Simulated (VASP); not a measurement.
A run of VASP 6.6.1 is set up as follows.

File INCAR:

```
SYSTEM = MnGa3
PREC = Accurate
ENCUT = 520
EDIFF = 1E-7
ISMEAR = 0
SIGMA = 0.1
LREAL = .False.
LASPH = .True.
NELM = 60
ALGO = Fast
ISIF = 2
LWAVE = .False.
LCHARG = .True.
GGA = PE
LELF = .True.
LVHAR = .True.
NBANDS = 34
```

KPOINTS

```
regular mesh
0
Gamma
  12 12 12
  0 0 0
```

POSCAR

```
MnGa3
1.0
    0.0000000000      3.2467030344      3.2467030344
    3.2467030344      0.0000000000      3.2467030344
    3.2467030344      3.2467030344      0.0000000000
Ga Mn
3 1
Direct
    0.2500000000      0.2500000000      0.2500000000
    0.7500000000      0.7500000000      0.7500000000
    0.5000000000      0.5000000000      0.5000000000
    0.0000000000      0.0000000000      0.0000000000
```

Potentials or basis: VASP PAW PBE potentials, release 64 (Ga_d, Mn_pv).

The run is started by

```bash
$ cat potpaw_PBE.64/Ga_d/POTCAR potpaw_PBE.64/Mn_pv/POTCAR > POTCAR
$ mpirun -np 1 vasp_std > vasp.out
```

Task: Predict the band gap on the k mesh.

Result: Zero (bands 26 and 27 overlap by 0.53 eV).

Task: Estimate the pressure.

Result: -8.7 GPa.

Caveat: the cell stands under tension; the run has no spin polarisation. Spin polarisation is off, so any magnetic state and its effect on volume and gap are missing.

The PBE single point behind this (4 atoms in its input) took 2.5 min on one MPI rank of Intel Xeon 6975P-C (Granite Rapids). The host was shared with other jobs.
